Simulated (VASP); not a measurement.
# Li7Mg8As8 (a cell with a defect) in VASP: notebook

The runs below take Li7Mg8As8 (a cell with a defect) through single point, with LDA.

Program: VASP 6.6.1. These are calculated values, not measurements. Logs are shortened: lines on timing, memory, paths and dates and some standing lists are left out, and cuts for length are marked.

## Step 1: The cell of the first run

The cell holds a defect, 23 atoms: a = 8.793 Å, b = 8.793 Å, c = 8.793 Å, α = 60.00°, β = 60.00°, γ = 60.00°.

## Step 2: Single point, LDA

Contents of INCAR:

```
SYSTEM = Li7Mg8As8
ALGO     = Normal         ! electronic algorithm
EDIFF    = 1E-6           ! SCF threshold, eV
ENCUT    = 650            ! plane-wave cutoff, eV
GGA_COMPAT= .FALSE.      
ISIF     = 2              ! what is computed and relaxed
ISMEAR   = -1             ! smearing method
LASPH    = .TRUE.         ! aspherical terms in the spheres
LCHARG   = .TRUE.         ! write CHGCAR
LELF     = .TRUE.         ! ELF
LREAL    = .FALSE.        ! projectors in reciprocal space
LVHAR    = .TRUE.       
LWAVE    = .FALSE.        ! write WAVECAR
NBANDS   = 56             ! bands
NELECT   = 78.0         
NELM     = 120            ! most SCF steps
PREC     = Accurate       ! precision mode
SIGMA    = 0.05           ! smearing width, eV
```

Contents of KPOINTS:

```
k-points
0
G
  1 1 1
  0 0 0
```

Contents of POSCAR:

```
Li7Mg8As8
1.0
    0.0000000000      6.2177710000      6.2177710000
    6.2177710000      0.0000000000      6.2177710000
    6.2177710000      6.2177710000      0.0000000000
Li Mg As
7 8 8
Direct
    0.0258613577      0.0191869401      0.0217762925
    0.0120300346      0.0000804147      0.4413800380
   -0.0366369234      0.5087836139     -0.0073338179
   -0.0445979757      0.5154097827      0.5106009855
    0.6040830388     -0.0211892654     -0.0768040508
    0.4967374964     -0.0486187092      0.5847754766
    0.4722994784      0.5190364843      0.5296190548
    0.2758866481      0.2495267195      0.2392175588
    0.2556623587      0.2463985888      0.7271818148
    0.2877638948      0.7386328638      0.1669649783
    0.2126485520      0.7531477116      0.7574257720
    0.6790536351      0.3002522930      0.2698233820
    0.7388580248      0.2888414514      0.7494888442
    0.7674454399      0.7309371799      0.2570856984
    0.7070781475      0.7105198953      0.8062294350
    0.2563700078      0.0873062067      0.0573115350
    0.1482444432      0.0955245859      0.5812131068
    0.1001484294      0.6090767897      0.1302395987
    0.0720595853      0.6035523019      0.6412828649
    0.7023497649      0.1383373559      0.0935142192
    0.6055224613      0.1755452235      0.6167483492
    0.5974970773      0.6568270205      0.1715244900
    0.5395824324      0.6285693056      0.7164142906
```

Potentials or basis: VASP PAW LDA potentials, release 64 (Li_sv, Mg, As).

Started as:

```bash
cat potpaw_LDA.64/Li_sv/POTCAR potpaw_LDA.64/Mg/POTCAR potpaw_LDA.64/As/POTCAR > POTCAR
mpirun -np 1 vasp_gam > vasp.out
```

OUTCAR:

```text
SYSTEM = Li7Mg8As8
   EDIFF = 1E-6
   ENCUT = 650
   ISIF = 2
   ISMEAR = -1
   LASPH = .TRUE.
   LREAL = .FALSE.
   NELECT = 78.0
   NELM = 120
   PREC = Accurate

 ion  position               nearest neighbor table
   1  0.026  0.019  0.022-  20 2.34  16 2.57  10 2.67   9 2.90
   2  0.012  0.000  0.441-  17 2.68
   3  0.963  0.509  0.993-  19 2.53  18 2.70  22 2.71  15 2.78  14 3.06  11 3.07  12 3.09
   4  0.955  0.515  0.511-  19 2.42  18 2.74  13 2.76  14 2.76  15 3.08
   5  0.604  0.979  0.923-  21 2.36  16 2.50  22 2.58  15 2.61  13 2.90
   6  0.497  0.951  0.585-  23 2.37  17 2.68  15 2.69  21 2.75   9 2.81  11 3.08
   7  0.472  0.519  0.530-  21 2.48  22 2.58  23 2.66  11 2.88  12 2.99  13 3.03   9 3.08
   8  0.276  0.250  0.239-  17 2.49  18 2.62  16 2.72  20 3.07
   9  0.256  0.246  0.727-  16 2.52  21 2.55  19 2.61   6 2.81   1 2.90  17 2.91   7 3.08
  10  0.288  0.739  0.167-  22 2.46  16 2.62  18 2.63   1 2.67  15 3.45
  11  0.213  0.753  0.757-  23 2.41  17 2.51  18 2.68   7 2.88  19 2.92   3 3.07   6 3.08
  12  0.679  0.300  0.270-  20 2.46  21 2.51  22 2.60   7 2.99   3 3.09
  13  0.739  0.289  0.749-  20 2.54  23 2.55  21 2.73   4 2.76   5 2.90  17 3.02   7 3.03
  14  0.767  0.731  0.257-  18 2.40  22 2.41   4 2.76  20 2.97   3 3.06
  15  0.707  0.711  0.806-  23 2.47   5 2.61  19 2.64   6 2.69  22 2.70   3 2.78   4 3.08  10 3.45

  16  0.256  0.087  0.057-   5 2.50   9 2.52   1 2.57  10 2.62   8 2.72
  17  0.148  0.096  0.581-   8 2.49  11 2.51   2 2.68   6 2.68   9 2.91  13 3.02
  18  0.100  0.609  0.130-  14 2.40   8 2.62  10 2.63  11 2.68   3 2.70   4 2.74
  19  0.072  0.604  0.641-   4 2.42   3 2.53   9 2.61  15 2.64  11 2.92
  20  0.702  0.138  0.094-   1 2.34  12 2.46  13 2.54  14 2.97   8 3.07
  21  0.606  0.176  0.617-   5 2.36   7 2.48  12 2.51   9 2.55  13 2.73   6 2.75
  22  0.597  0.657  0.172-  14 2.41  10 2.46   5 2.58   7 2.58  12 2.60  15 2.70   3 2.71
  23  0.540  0.629  0.716-   6 2.37  11 2.41  15 2.47  13 2.55   7 2.66

  LATTYP: Found a face centered cubic cell.
 ALAT       =    12.4355420000

  Lattice vectors:

 A1 = (   0.0000000000,   6.2177710000,   6.2177710000)
 A2 = (   6.2177710000,   0.0000000000,   6.2177710000)
 A3 = (   6.2177710000,   6.2177710000,   0.0000000000)

Analysis of symmetry for initial positions (statically):
=====================================================================
 Subroutine PRICEL returns:
 Original cell was already a primitive cell.

 Routine SETGRP: Setting up the symmetry group for a
 face centered cubic supercell.

 Subroutine GETGRP returns: Found  1 space group operations
 (whereof  1 operations were pure point group operations)
 out of a pool of 48 trial point group operations.

The static configuration has the point symmetry C_1 .

Analysis of symmetry for dynamics (positions and initial velocities):
=====================================================================
 Subroutine PRICEL returns:
 Original cell was already a primitive cell.

 Routine SETGRP: Setting up the symmetry group for a
 face centered cubic supercell.

 Subroutine GETGRP returns: Found  1 space group operations
 (whereof  1 operations were pure point group operations)
 out of a pool of 48 trial point group operations.

The dynamic configuration has the point symmetry C_1 .

 Subroutine INISYM returns: Found  1 space group operations
 (whereof  1 operations are pure point group operations),
 and found     1 'primitive' translations

----------------------------------------------------------------------------------------

                                     Primitive cell

  volume of cell :     480.7665

  direct lattice vectors                    reciprocal lattice vectors
     0.000000000  6.217771000  6.217771000    -0.080414670  0.080414670  0.080414670
     6.217771000  0.000000000  6.217771000     0.080414670 -0.080414670  0.080414670
     6.217771000  6.217771000  0.000000000     0.080414670  0.080414670 -0.080414670

  length of vectors
     8.793256076  8.793256076  8.793256076     0.139282293  0.139282293  0.139282293

  position of ions in fractional coordinates (direct lattice)
     0.025861358  0.019186940  0.021776293
     0.012030035  0.000080415  0.441380038
     0.963363077  0.508783614  0.992666182
     0.955402024  0.515409783  0.510600985
     0.604083039  0.978810735  0.923195949
     0.496737496  0.951381291  0.584775477
[... 15 lines left out ...]
     0.597497077  0.656827021  0.171524490
     0.539582432  0.628569306  0.716414291

  ion indices of the primitive-cell ions
   primitive index   ion index
                 1           1
                 2           2
                 3           3
                 4           4
                 5           5
                 6           6
[... 15 lines left out ...]
                22          22
                23          23

----------------------------------------------------------------------------------------

[... 34 lines left out ...]
   NGXF,Y,Z  is equivalent  to a cutoff of  30.25, 30.25, 30.25 a.u.
 SYSTEM =  Li7Mg8As8
   PREC   = accura    normal or accurate (medium, high low for compatibility)
   ISTART =      0    job   : 0-new  1-cont  2-samecut
   ICHARG =      2    charge: 1-file 2-atom 10-const
   ISPIN  =      1    spin polarized calculation?
   LNONCOLLINEAR =      F non collinear calculations
   LSORBIT =      F    spin-orbit coupling
   LASPH  =      T    aspherical Exc in radial PAW
   ENCUT  =  650.0 eV  47.77 Ry    6.91 a.u.  18.28 18.28 18.28*2*pi/ulx,y,z
   NELM   =    120;   NELMIN=  2; NELMDL= -5     # of ELM steps
   EDIFF  = 0.1E-05   stopping-criterion for ELM
   LREAL  =      F    real-space projection
   EDIFFG = 0.1E-04   stopping-criterion for IOM
   NSW    =      0    number of steps for IOM
   IBRION =     -1    ionic relax: 0-MD 1-quasi-New 2-CG
   NFREE  =      0    steps in history (QN), initial steepest desc. (CG)
   ISIF   =      2    stress and relaxation
   ISYM   =      2    0-nonsym 1-usesym 2-fastsym
   POTIM  = 0.5000    time-step for ionic-motion
   TEBEG  =    0.0;   TEEND  =   0.0 temperature during run
   PSTRESS=    0.0 pullay stress
   NELECT =      78.0000    total number of electrons
   NUPDOWN=      -1.0000    fix difference up-down
   EMIN   =  10.00;   EMAX   =-10.00  energy-range for DOS
   EFERMI =   0.00;   METHOD = LEGACY
   ISMEAR =    -1;   SIGMA  =   0.05  broadening in eV -4-tet -1-fermi 0-gaus
   EFERMI_NEDOS =   21; number of points for ismear=-14 and -15
   IALGO  =     38    algorithm
   IMIX   =      4    mixing-type and parameters
     AMIX     =   0.40;   BMIX     =  1.00
     AMIX_MAG =   1.60;   BMIX_MAG =  1.00
  volume/ion in A,a.u.               =      20.90       141.06
  Fermi-wavevector in a.u.,A,eV,Ry     =   0.892884  1.687306 10.847131  0.797242
  Thomas-Fermi vector in A             =   2.014890
   LORBIT       =      0    0 simple, 1 ext, 2 COOP (PROOUT), +10 PAW based schemes
   GGA     = CA    functional components
   LHFCALC =     F    Hartree Fock is set to
   AEXX    =    0.0000 exact exchange contribution
   IVDW    =     0    specifies the selected vdW correction
   LEPSILON=     F    determine dielectric tensor
   LRPA    =     F    only Hartree local field effects (RPA)
 non-spin polarized calculation
  energy-cutoff  :      650.00
  volume of cell :      480.77
 maximum number of plane-waves:      9075
 NGX is ok and might be reduce to    80
   NGX = 37   NGY = 37   NGZ = 37

 number of electron      78.0000001 magnetization

 Free energy of the ion-electron system (eV)
  ---------------------------------------------------
  ext. energy  EPLUGINS =         0.00000000
  ---------------------------------------------------
  free energy    TOTEN  =       -74.09436052 eV

  energy without entropy =      -74.09096675  energy(sigma->0) =      -74.09266363

 E-fermi :   2.7656     XC(G=0):  -8.7079

 val. band max:        2.4600853343   @ k =   0.0000   0.0000   0.0000
 cond. band min:       3.0681100904   @ k =   0.0000   0.0000   0.0000
 fundamental gap:      0.6080247561
 Fermi energy:         2.7656141112

 k-point     1 :       0.0000    0.0000    0.0000
  band No.  band energies     occupation
      1     -43.1387      2.00000
      2     -43.1101      2.00000
      3     -42.9250      2.00000
      4     -42.9087      2.00000
      5     -42.8393      2.00000
      6     -42.6857      2.00000
[... 43 lines left out ...]
     50       5.3897      0.00000
     51       5.7619      0.00000
 [bands above 51 left out]

------------------------ aborting loop because EDIFF is reached ----------------------------------------

  FORCE on cell =-STRESS in cart. coord.  units (eV):
  Direction    XX          YY          ZZ          XY          YZ          ZX
  --------------------------------------------------------------------------------------
  -------------------------------------------------------------------------------------
  Total        5.8772921     15.2416646      7.3005180     -2.8050901      0.8345915     -3.5637604
  in kB       19.5863582     50.7935793     24.3293270     -9.3480976      2.7813162    -11.8764026
  external PRESSURE =      31.5697548 kB  Pullay stress =       0.0000000 kB

 VOLUME and BASIS-vectors are now :
 -----------------------------------------------------------------------------
  energy-cutoff  :      650.00
  volume of cell :      480.77
      direct lattice vectors                 reciprocal lattice vectors
     0.000000000  6.217771000  6.217771000    -0.080414670  0.080414670  0.080414670
     6.217771000  0.000000000  6.217771000     0.080414670 -0.080414670  0.080414670
     6.217771000  6.217771000  0.000000000     0.080414670  0.080414670 -0.080414670

 POSITION                                       TOTAL-FORCE (eV/Angst)
 -----------------------------------------------------------------------------------
      0.25470      0.29620      0.28010        -0.085919     -0.249306     -0.058328
      2.74490      2.81920      0.07530         0.043029      0.218046     -0.043391
      9.33567     12.16214      9.15347        -0.089785      0.488994      0.282146
      6.37950      9.11527      9.14517        -0.288298      0.200897      0.475331
     11.82624      9.49627      9.84207         1.064712      0.303645     -0.340888
      9.55147      6.72460      9.00407         0.108329     -0.850456      0.356774
[... 15 lines left out ...]
      5.15050      4.78160      7.79910        -0.728453      0.247641      0.171777
      8.36280      7.80950      7.26330        -0.806389      0.540391      0.356673
 -----------------------------------------------------------------------------------
    total drift:                               -0.000280     -0.000338      0.000174

  FREE ENERGIE OF THE ION-ELECTRON SYSTEM (eV)
  ---------------------------------------------------
  free  energy   TOTEN  =       -74.0943605205 eV

  energy  without entropy=      -74.0909667457  energy(sigma->0) =      -74.09266363
```

It took 1.7 min on 1 thread of Intel Xeon (Emerald Rapids), shared host; peak memory 0.66 GiB.

Results:

```yaml
Free_energy: -74.0944 eV
Largest_force: 1.528 eV/Å
```

Forces in eV/Å, atoms in the order of the input:
```
Li  -0.086 -0.249 -0.058
Li   0.043  0.218 -0.043
Li  -0.090  0.489  0.282
Li  -0.288  0.201  0.475
Li   1.065  0.304 -0.341
Li   0.108 -0.850  0.357
Li  -0.065 -0.166 -0.029
Mg  -0.581 -0.091  0.343
Mg   0.363 -0.456  0.069
Mg   0.441  0.022 -0.314
Mg   0.415 -0.574 -0.850
Mg   0.144 -0.136 -0.079
Mg  -0.423  0.333 -0.398
Mg   1.294 -0.587  0.562
Mg  -0.572  0.687  0.252
As  -0.432  0.039 -0.454
As   0.513 -0.262  0.154
As  -0.211  0.252 -0.172
As   0.546 -0.297 -0.291
As  -0.135  0.428 -0.550
As  -0.513 -0.093  0.556
As  -0.728  0.248  0.172
As  -0.806  0.540  0.357
```

Levels at points of the mesh, in eV from the Fermi level:
| k point | band 37 | band 38 | band 39 | band 40 | band 41 | band 42 |
| --- | --- | --- | --- | --- | --- | --- |
| (0.00, 0.00, 0.00) | -0.78 | -0.44 | -0.31 | 0.30 | 0.57 | 1.01 |

Caveat: the k points lie up to 0.88 Å⁻¹ apart, too coarse for converged energies, forces and pressures; the cell carries a net charge on a neutralising background, which shifts energy and pressure; the cell is charged against a uniform background, so pressure and absolute levels hang on convention; the atoms stand as in a frame of molecular dynamics.

## Step 3: Single point, LDA

Contents of INCAR:

```
PREC = Accurate
ENCUT = 650
EDIFF = 1E-6
ISMEAR = -1
SIGMA = 0.05
LREAL = False
LASPH = True
NELM = 120
ALGO = Normal
ISIF = 2
LWAVE = False
LCHARG = True
GGA = CA
LELF = True
LVHAR = True
NBANDS = 56
NELECT = 78.0
GGA_COMPAT = False
```

Contents of KPOINTS:

```
Automatic mesh
0
Gamma
  1 1 1
```

Contents of POSCAR:

```
Li7Mg8As8
1.0
    0.0000000000      6.2177710000      6.2177710000
    6.2177710000      0.0000000000      6.2177710000
    6.2177710000      6.2177710000      0.0000000000
Li Mg As
7 8 8
Direct
   -0.0209158555      0.0023079010      0.0340877784
   -0.0246551377     -0.0242048155      0.5592036117
   -0.0327287705      0.5591071141     -0.0132201717
   -0.0048731290      0.4972843162      0.4811048847
    0.4965525427     -0.0221542414     -0.0483533408
    0.5217866660      0.0389930732      0.4776711783
    0.4813702531      0.4917598284      0.5327069781
    0.2490603144      0.2897179713      0.1987207313
    0.2616934590      0.2837753272      0.7349981207
    0.2459080593      0.7133263673      0.2813387627
    0.2485295776      0.7363088798      0.7934193781
    0.7588008629      0.2658589388      0.2163395854
    0.7822497805      0.2375047264      0.7665206712
    0.7208290559      0.7618244545      0.2790630276
    0.7231852058      0.6523077161      0.8142628604
    0.1792442983      0.0843871542      0.0737563349
    0.1729076224      0.1314619017      0.5449380493
    0.0551885877      0.6743011282      0.1403316397
    0.0735552982      0.6297192354      0.6536023922
    0.6354608428      0.1082944354      0.1628155813
    0.6324131268      0.1674715907      0.6095753607
    0.6476838726      0.6362006578      0.1497240731
    0.6144484897      0.5834405931      0.6356457965
```

Potentials or basis: VASP PAW LDA potentials, release 64 (Li_sv, Mg, As).

Started as:

```bash
cat potpaw_LDA.64/Li_sv/POTCAR potpaw_LDA.64/Mg/POTCAR potpaw_LDA.64/As/POTCAR > POTCAR
mpirun -np 1 vasp_gam > vasp.out
```

Run time: 1.9 min. Hardware: 1 thread of Intel Xeon 8481C, shared host; peak memory 0.66 GiB.

The run converged. Its results:

- Free energy: -74.0734 eV
- Largest force: 1.980 eV/Å

Forces in eV/Å, atoms in the order of the input:
```
Li   0.011  0.096  0.064
Li   0.078 -0.282  0.242
Li   0.175  0.359  0.188
Li   0.097  0.164 -0.255
Li  -0.181  0.553  0.528
Li   0.703  0.294 -0.407
Li  -0.176 -0.143  0.533
Mg  -0.405  0.426 -0.134
Mg  -0.721  0.127 -0.662
Mg   0.022 -0.590  0.791
Mg  -0.328 -0.376  0.682
Mg   0.908  0.750  0.251
Mg  -0.223 -0.472 -0.448
Mg   0.760  0.087 -0.092
Mg  -0.044 -0.247  0.148
As   0.281 -0.254 -0.355
As   0.424  0.338 -0.403
As  -1.011  0.869  0.326
As  -0.145  0.097 -0.056
As  -0.341 -0.816  0.762
As  -0.152 -0.187 -0.406
As  -0.760 -1.247 -1.338
As   1.028  0.451  0.043
```

Levels at points of the mesh, in eV from the Fermi level:
```csv
k point,band 35,band 36,band 37,band 38,band 39,band 40,band 41,band 42,band 43,band 44
"(0.00, 0.00, 0.00)",-1.05,-0.98,-0.60,-0.49,-0.36,0.37,0.46,0.57,0.93,1.52
```

Caveat: the k points lie up to 0.88 Å⁻¹ apart, too coarse for converged energies, forces and pressures; the cell carries a net charge on a neutralising background, which shifts energy and pressure; the cell is charged against a uniform background, so pressure and absolute levels hang on convention; the atoms stand as in a frame of molecular dynamics.

## Step 4: Single point, LDA

INCAR, as its differences from that of step 3:

```diff
@@ -11,8 +11,6 @@
 LWAVE = False
-LCHARG = True
+LCHARG = False
 GGA = CA
-LELF = True
-LVHAR = True
+NELECT = 78.0
 NBANDS = 56
-NELECT = 78.0
 GGA_COMPAT = False
```

Contents of KPOINTS:

```
regular mesh
0
Gamma
  1 1 1
```

Contents of POSCAR:

```
Li7Mg8As8
1.0
    0.0000000000      6.2177710000      6.2177710000
    6.2177710000      0.0000000000      6.2177710000
    6.2177710000      6.2177710000      0.0000000000
Li Mg As
7 8 8
Direct
    0.0937072144      0.0264001360     -0.0823365801
    0.0024606889      0.0046158020      0.4244447086
   -0.0177475176      0.4946065077      0.0245184327
    0.1242647888      0.4125031301      0.4705142727
    0.5525291941      0.0250089622     -0.0330021804
    0.4100102754      0.0396042247      0.5880001049
    0.4927087215      0.5690061599      0.4850693279
    0.2548823365      0.1934294460      0.2681668399
    0.2751307502      0.3356508305      0.7775937711
    0.3067578397      0.6995995832      0.1835947319
    0.1728834980      0.7736454109      0.7544423878
    0.6595530778      0.3321849582      0.2031998284
    0.7179180449      0.2934572534      0.7588008629
    0.7946014737      0.6869423142      0.3750138112
    0.7137284406      0.7415358333      0.7944326029
    0.2230220444      0.0704432505      0.0757023699
    0.0675161565      0.1245462401      0.5842447398
    0.1105621291      0.5406841133      0.1640218014
    0.0624098250      0.6386935125      0.6084093480
    0.7826679368      0.0715610144      0.0882390168
    0.6159442025      0.2130506254      0.5564212641
    0.6515357352      0.6457458790      0.1542835849
    0.5056313589      0.6703206020      0.7426616387
```

Started as:

```bash
cat potpaw_LDA.64/Li_sv/POTCAR potpaw_LDA.64/Mg/POTCAR potpaw_LDA.64/As/POTCAR > POTCAR
mpirun -np 1 vasp_gam > vasp.out
```

It took 2.2 min on 1 thread of Intel Xeon 8481C, shared host; peak memory 0.65 GiB.

It converged, with:

```
Free energy   : -74.1252 eV
Largest force : 1.477 eV/Å
```

Forces in eV/Å, atoms in the order of the input:
```
Li  -0.007 -0.107  0.225
Li   0.141 -0.119 -0.315
Li  -0.122 -0.293 -0.499
Li   0.455  0.154 -0.035
Li  -0.292  0.534 -0.335
Li  -0.221  0.216  0.042
Li  -0.112 -0.063 -0.315
Mg  -0.956 -0.651  0.710
Mg  -0.751  0.106  0.145
Mg   0.307 -0.280  0.212
Mg   0.080 -0.097 -0.306
Mg   0.043  0.458 -0.110
Mg   0.024  0.256  0.200
Mg   0.431 -0.952  0.592
Mg   0.063  0.193  0.156
As  -0.347  0.217  0.406
As   0.280  1.122 -0.920
As   0.067  0.582  0.900
As  -0.155  0.183  0.054
As  -0.107 -0.397 -0.765
As   1.061 -0.082 -0.454
As   0.379 -0.894  0.675
As  -0.262 -0.084 -0.262
```

Levels at points of the mesh, in eV from the Fermi level:
```csv
k point,band 35,band 36,band 37,band 38,band 39,band 40,band 41,band 42,band 43,band 44
"(0.00, 0.00, 0.00)",-0.77,-0.61,-0.58,-0.39,-0.26,0.26,0.76,1.03,1.38,1.57
```

Caveat: the k points lie up to 0.88 Å⁻¹ apart, too coarse for converged energies, forces and pressures; the cell carries a net charge on a neutralising background, which shifts energy and pressure; the cell is charged against a uniform background, so pressure and absolute levels hang on convention; the atoms stand as in a frame of molecular dynamics.
